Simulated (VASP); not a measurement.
# KTaO4 (Cm) in VASP: single point with LDA

Aim: the single point of KTaO4 with LDA.

Everything below comes from runs of VASP 6.6.1. Logs are shortened: lines on timing, memory, paths and dates and some standing lists are left out, and cuts for length are marked.

### 1 The cell of the first run

It takes space group Cm (No. 8, monoclinic). The conventional cell has a = 5.640 Å, b = 5.640 Å, c = 3.988 Å, α = 90.00°, β = 90.00°, γ = 90.00°. Within 2.4 Å of K (site symmetry m) lie 1 O at 1.78 Å. Ta (site symmetry m) has 7 O at 1.85 to 1.99 Å within 2.4 Å. Within 2.6 Å of O (site symmetry 1) lie 2 Ta at 1.99 Å and 1 O at 2.06 Å. O (site symmetry m) has 1 O at 1.23 Å within 1.6 Å. Within 1.6 Å of O (site symmetry m) lie 1 O at 1.23 Å.

### 2 Single point, LDA

INCAR reads:

```
SYSTEM = KTaO4
ALGO = Normal ; EDIFF = 1E-6
ENCUT = 520 ; GGA = CA
GGA_COMPAT = .FALSE. ; ISIF = 2
ISMEAR = 0 ; LASPH = .TRUE.
LCHARG = .FALSE. ; LREAL = .FALSE.
LWAVE = .FALSE. ; NBANDS = 31
NELM = 120 ; PREC = Accurate
SIGMA = 0.05
```

KPOINTS reads:

```
k-points
0
G
  4 4 4
  0 0 0
```

POSCAR reads:

```
KTaO4
1.0
    3.9883000000      0.0000000000      0.0000000000
    0.0000000000      3.9883000000      0.0000000000
    0.0000000000      0.0000000000      3.9883000000
K Ta O
1 1 4
Direct
    0.5000000000      0.5000000000      0.5000000000
    0.0000000000      0.0000000000      0.0000000000
    0.5000000000      0.0000000000      0.0000000000
    0.0000000000      0.5000000000      0.0000000000
    0.0000000000      0.0000000000      0.5000000000
   -0.1973497480      0.1973497480      0.6307745155
```

Potentials or basis: VASP PAW LDA potentials, release 64 (K_sv, Ta_pv, O).

The run is started by

```sh
> cat potpaw_LDA.64/K_sv/POTCAR potpaw_LDA.64/Ta_pv/POTCAR potpaw_LDA.64/O/POTCAR > POTCAR
> mpirun -np 1 vasp_std > vasp.out
```

OUTCAR:

```text
SYSTEM = KTaO4
   EDIFF = 1E-6
   ENCUT = 520
   GGA = CA
   ISIF = 2
   ISMEAR = 0
   LASPH = .TRUE.
   LREAL = .FALSE.
   NELM = 120
   PREC = Accurate

 ion  position               nearest neighbor table
   1  0.500  0.500  0.500-   6 1.78   4 2.82   5 2.82   3 2.82   3 2.82   4 2.82   3 2.82   5 2.82
                             3 2.82   4 2.82   5 2.82   4 2.82   5 2.82   2 3.45   2 3.45   2 3.45
   2  0.000  0.000  0.000-   6 1.85   4 1.99   5 1.99   3 1.99   5 1.99   4 1.99   3 1.99   6 2.75
                             1 3.45   1 3.45   1 3.45   1 3.45   1 3.45   1 3.45   1 3.45   1 3.45
   3  0.500  0.000  0.000-   2 1.99   2 1.99   1 2.82   1 2.82   1 2.82   1 2.82
   4  0.000  0.500  0.000-   2 1.99   2 1.99   1 2.82   1 2.82   1 2.82   1 2.82
   5  0.000  0.000  0.500-   6 1.23   2 1.99   2 1.99   1 2.82   1 2.82   1 2.82   1 2.82
   6  0.803  0.197  0.631-   5 1.23   1 1.78   2 1.85   2 2.75

  LATTYP: Found a simple cubic cell.
 ALAT       =     3.9883000000

  Lattice vectors:

 A1 = (   3.9883000000,   0.0000000000,   0.0000000000)
 A2 = (   0.0000000000,   3.9883000000,   0.0000000000)
 A3 = (   0.0000000000,   0.0000000000,   3.9883000000)

Analysis of symmetry for initial positions (statically):
=====================================================================
 Subroutine PRICEL returns:
 Original cell was already a primitive cell.

 Routine SETGRP: Setting up the symmetry group for a
 simple cubic supercell.

 Subroutine GETGRP returns: Found  2 space group operations
 (whereof  2 operations were pure point group operations)
 out of a pool of 48 trial point group operations.

The static configuration has the point symmetry C_1h.

Analysis of symmetry for dynamics (positions and initial velocities):
=====================================================================
 Subroutine PRICEL returns:
 Original cell was already a primitive cell.

 Routine SETGRP: Setting up the symmetry group for a
 simple cubic supercell.

 Subroutine GETGRP returns: Found  2 space group operations
 (whereof  2 operations were pure point group operations)
 out of a pool of 48 trial point group operations.

The dynamic configuration has the point symmetry C_1h.

 Subroutine INISYM returns: Found  2 space group operations
 (whereof  2 operations are pure point group operations),
 and found     1 'primitive' translations

----------------------------------------------------------------------------------------

                                     Primitive cell

  volume of cell :      63.4400

  direct lattice vectors                    reciprocal lattice vectors
     3.988300000  0.000000000  0.000000000     0.250733395  0.000000000  0.000000000
     0.000000000  3.988300000  0.000000000     0.000000000  0.250733395  0.000000000
     0.000000000  0.000000000  3.988300000     0.000000000  0.000000000  0.250733395

  length of vectors
     3.988300000  3.988300000  3.988300000     0.250733395  0.250733395  0.250733395

  position of ions in fractional coordinates (direct lattice)
     0.500000000  0.500000000  0.500000000
     0.000000000  0.000000000  0.000000000
     0.500000000  0.000000000  0.000000000
     0.000000000  0.500000000  0.000000000
     0.000000000  0.000000000  0.500000000
     0.802650252  0.197349748  0.630774516

  ion indices of the primitive-cell ions
   primitive index   ion index
                 1           1
                 2           2
                 3           3
                 4           4
                 5           5
                 6           6

----------------------------------------------------------------------------------------

 KPOINTS: k-points

Automatic generation of k-mesh.
 Grid dimensions read from file:
 generate k-points for:    4    4    4

 Generating k-lattice:

  Cartesian coordinates                     Fractional coordinates (reciprocal lattice)
     0.062683349  0.000000000  0.000000000     0.250000000  0.000000000  0.000000000
     0.000000000  0.062683349  0.000000000     0.000000000  0.250000000  0.000000000
     0.000000000  0.000000000  0.062683349     0.000000000  0.000000000  0.250000000

  Length of vectors
     0.062683349  0.062683349  0.062683349

  Shift w.r.t. Gamma in fractional coordinates (k-lattice)
     0.000000000  0.000000000  0.000000000

 Subroutine IBZKPT returns following result:
 ===========================================

 Found     24 irreducible k-points:

 Following reciprocal coordinates:
            Coordinates               Weight
  0.000000  0.000000  0.000000      1.000000
  0.250000  0.000000  0.000000      4.000000
  0.000000  0.000000  0.250000      2.000000
  0.500000  0.000000  0.000000      2.000000
  0.000000  0.000000  0.500000      1.000000
  0.250000  0.250000  0.000000      2.000000
[... 16 lines left out ...]
  0.250000  0.500000  0.500000      4.000000
  0.500000  0.500000  0.500000      1.000000
   k-points           NKPTS =     24   k-points in BZ     NKDIM =     24   number of bands    NBANDS=     31
   number of dos      NEDOS =    301   number of ions     NIONS =      6
   total plane-waves  NPLWV =  27000
   dimension x,y,z NGX =    30 NGY =   30 NGZ =   30
   dimension x,y,z NGXF=    60 NGYF=   60 NGZF=   60
   ions per type =               1   1   4
   NGX,Y,Z   is equivalent  to a cutoff of  12.51, 12.51, 12.51 a.u.
   NGXF,Y,Z  is equivalent  to a cutoff of  25.01, 25.01, 25.01 a.u.
 SYSTEM =  KTaO4
   PREC   = accura    normal or accurate (medium, high low for compatibility)
   ISTART =      0    job   : 0-new  1-cont  2-samecut
   ICHARG =      2    charge: 1-file 2-atom 10-const
   ISPIN  =      1    spin polarized calculation?
   LNONCOLLINEAR =      F non collinear calculations
   LSORBIT =      F    spin-orbit coupling
   LASPH  =      T    aspherical Exc in radial PAW
   ENCUT  =  520.0 eV  38.22 Ry    6.18 a.u.   7.42  7.42  7.42*2*pi/ulx,y,z
   NELM   =    120;   NELMIN=  2; NELMDL= -5     # of ELM steps
   EDIFF  = 0.1E-05   stopping-criterion for ELM
   LREAL  =      F    real-space projection
   EDIFFG = 0.1E-04   stopping-criterion for IOM
   NSW    =      0    number of steps for IOM
   IBRION =     -1    ionic relax: 0-MD 1-quasi-New 2-CG
   NFREE  =      0    steps in history (QN), initial steepest desc. (CG)
   ISIF   =      2    stress and relaxation
   ISYM   =      2    0-nonsym 1-usesym 2-fastsym
   POTIM  = 0.5000    time-step for ionic-motion
   TEBEG  =    0.0;   TEEND  =   0.0 temperature during run
   PSTRESS=    0.0 pullay stress
   NELECT =      44.0000    total number of electrons
   NUPDOWN=      -1.0000    fix difference up-down
   EMIN   =  10.00;   EMAX   =-10.00  energy-range for DOS
   EFERMI =   0.00;   METHOD = LEGACY
   ISMEAR =     0;   SIGMA  =   0.05  broadening in eV -4-tet -1-fermi 0-gaus
   EFERMI_NEDOS =   21; number of points for ismear=-14 and -15
   IALGO  =     38    algorithm
   IMIX   =      4    mixing-type and parameters
     AMIX     =   0.40;   BMIX     =  1.00
     AMIX_MAG =   1.60;   BMIX_MAG =  1.00
  volume/ion in A,a.u.               =      10.57        71.35
  Fermi-wavevector in a.u.,A,eV,Ry     =   1.449121  2.738441 28.571567  2.099951
  Thomas-Fermi vector in A             =   2.566884
   LORBIT       =      0    0 simple, 1 ext, 2 COOP (PROOUT), +10 PAW based schemes
   GGA     = CA    functional components
   LHFCALC =     F    Hartree Fock is set to
   AEXX    =    0.0000 exact exchange contribution
   IVDW    =     0    specifies the selected vdW correction
   LEPSILON=     F    determine dielectric tensor
   LRPA    =     F    only Hartree local field effects (RPA)
 non-spin polarized calculation
 Gauss-broadening in eV      SIGMA  =   0.05
  energy-cutoff  :      520.00
  volume of cell :       63.44
 maximum number of plane-waves:      1743
 NGX is ok and might be reduce to    30
   NGX = 15   NGY = 15   NGZ = 15

 number of electron      43.9999972 magnetization

 Free energy of the ion-electron system (eV)
  ---------------------------------------------------
  ext. energy  EPLUGINS =         0.00000000
  ---------------------------------------------------
  free energy    TOTEN  =       -43.48007048 eV

  energy without entropy =      -43.48007045  energy(sigma->0) =      -43.48007047

 E-fermi :   4.6376     XC(G=0): -12.0129

 val. band max:        4.4765664095   @ k =   0.0000   0.0000   0.5000
 cond. band min:       4.7986163870   @ k =   0.0000   0.0000   0.0000
 fundamental gap:      0.3220499775
 Fermi energy:         4.6375903541

 k-point     1 :       0.0000    0.0000    0.0000
  band No.  band energies     occupation
      1     -31.7423      2.00000
      2     -31.0250      2.00000
      3     -31.0247      2.00000
      4     -24.5571      2.00000
      5     -22.9899      2.00000
      6     -14.3085      2.00000
[... 23 lines left out ...]
     30      12.5088      0.00000
     31      12.5493      0.00000

 k-point     2 :       0.2500    0.0000    0.0000
  band No.  band energies     occupation
      1     -31.7424      2.00000
      2     -31.0706      2.00000
      3     -31.0228      2.00000
      4     -24.4648      2.00000
      5     -23.0900      2.00000
      6     -14.1686      2.00000
[... 23 lines left out ...]
     30      12.3691      0.00000
     31      13.1324      0.00000

 k-point     3 :       0.0000    0.0000    0.2500
  band No.  band energies     occupation
      1     -31.8793      2.00000
      2     -31.0220      2.00000
      3     -31.0202      2.00000
      4     -24.4112      2.00000
      5     -22.7026      2.00000
      6     -14.4670      2.00000
[... 23 lines left out ...]
     30      12.4713      0.00000
     31      12.8186      0.00000

 k-point     4 :       0.5000    0.0000    0.0000
  band No.  band energies     occupation
      1     -31.7427      2.00000
      2     -31.1151      2.00000
      3     -31.0209      2.00000
      4     -24.3573      2.00000
      5     -23.2058      2.00000
      6     -14.1663      2.00000
[... 23 lines left out ...]
     30      12.8905      0.00000
     31      13.3009      0.00000

 k-point     5 :       0.0000    0.0000    0.5000
  band No.  band energies     occupation
      1     -32.0080      2.00000
      2     -31.0193      2.00000
      3     -31.0153      2.00000
      4     -24.3014      2.00000
      5     -22.3666      2.00000
      6     -14.6251      2.00000
[... 23 lines left out ...]
     30      13.1261      0.00000
     31      13.3379      0.00000
[... 542 lines left out ...]
     30      13.0767      0.00000
     31      13.6912      0.00000

 k-point    22 :       0.5000    0.5000    0.2500
  band No.  band energies     occupation
      1     -31.8744      2.00000
      2     -31.1098      2.00000
      3     -31.1038      2.00000
      4     -24.2013      2.00000
      5     -22.9033      2.00000
      6     -13.4116      2.00000
[... 23 lines left out ...]
     30      13.3463      0.00000
     31      14.2897      0.00000

 k-point    23 :       0.2500    0.5000    0.5000
  band No.  band energies     occupation
      1     -32.0009      2.00000
      2     -31.1058      2.00000
      3     -31.0587      2.00000
      4     -24.1836      2.00000
      5     -22.5004      2.00000
      6     -13.6081      2.00000
[... 23 lines left out ...]
     30      13.6042      0.00000
     31      13.8578      0.00000

 k-point    24 :       0.5000    0.5000    0.5000
  band No.  band energies     occupation
      1     -31.9991      2.00000
      2     -31.1068      2.00000
      3     -31.1001      2.00000
      4     -24.1490      2.00000
      5     -22.5241      2.00000
      6     -13.2311      2.00000
[... 23 lines left out ...]
     30      14.1267      0.00000
     31      14.7823      0.00000

------------------------ aborting loop because EDIFF is reached ----------------------------------------

  FORCE on cell =-STRESS in cart. coord.  units (eV):
  Direction    XX          YY          ZZ          XY          YZ          ZX
  --------------------------------------------------------------------------------------
  -------------------------------------------------------------------------------------
  Total       18.7499679     18.7499679     23.2646750    -13.3336024      0.5855159     -0.5855147
  in kB      473.5301700    473.5301700    587.5490336   -336.7399380     14.7871949    -14.7871656
  external PRESSURE =     511.5364578 kB  Pullay stress =       0.0000000 kB

 VOLUME and BASIS-vectors are now :
 -----------------------------------------------------------------------------
  energy-cutoff  :      520.00
  volume of cell :       63.44
      direct lattice vectors                 reciprocal lattice vectors
     3.988300000  0.000000000  0.000000000     0.250733395  0.000000000  0.000000000
     0.000000000  3.988300000  0.000000000     0.000000000  0.250733395  0.000000000
     0.000000000  0.000000000  3.988300000     0.000000000  0.000000000  0.250733395

 POSITION                                       TOTAL-FORCE (eV/Angst)
 -----------------------------------------------------------------------------------
      1.99415      1.99415      1.99415        -7.811685      7.811685     -2.848493
      0.00000      0.00000      0.00000         2.110621     -2.110621      2.722681
      1.99415      0.00000      0.00000        -2.258832     -1.166828      2.771669
      0.00000      1.99415      0.00000         1.166828      2.258832      2.771669
      0.00000      0.00000      1.99415         7.361757     -7.361757     -5.901418
      3.20121      0.78709      2.51572        -0.568689      0.568689      0.483892
 -----------------------------------------------------------------------------------
    total drift:                               -0.000054      0.000054     -0.000597

  FREE ENERGIE OF THE ION-ELECTRON SYSTEM (eV)
  ---------------------------------------------------
  free  energy   TOTEN  =       -43.4800704822 eV

  energy  without entropy=      -43.4800704546  energy(sigma->0) =      -43.48007047
```

It took 51 s on 1 thread of Intel Xeon 8481C, shared host; peak memory 0.18 GiB.

Results:

```yaml
Free_energy: -43.4801 eV
Pressure: 51.2 GPa
Largest_force: 11.967 eV/Å
Band_gap_on_the_k_mesh: 0.32 eV
```

Forces on the atoms (eV/Å):
```
K   -7.812  7.812 -2.848
Ta   2.111 -2.111  2.723
O   -2.259 -1.167  2.772
O    1.167  2.259  2.772
O    7.362 -7.362 -5.901
O   -0.569  0.569  0.484
```

Stress tensor (GPa, compression positive):
```
 47.35 -33.67  -1.48
-33.67  47.35   1.48
 -1.48   1.48  58.75
```

Caveat: the standard files for N, O and F lose accuracy on very short bonds; the stress differs along the axes, from 47 to 59 GPa; spin-orbit coupling is left out, which moves the levels of the heavy elements; forces of over 1 eV/Å act on the atoms, so gaps and moduli don't describe the material at rest. A k mesh can miss the band edges.
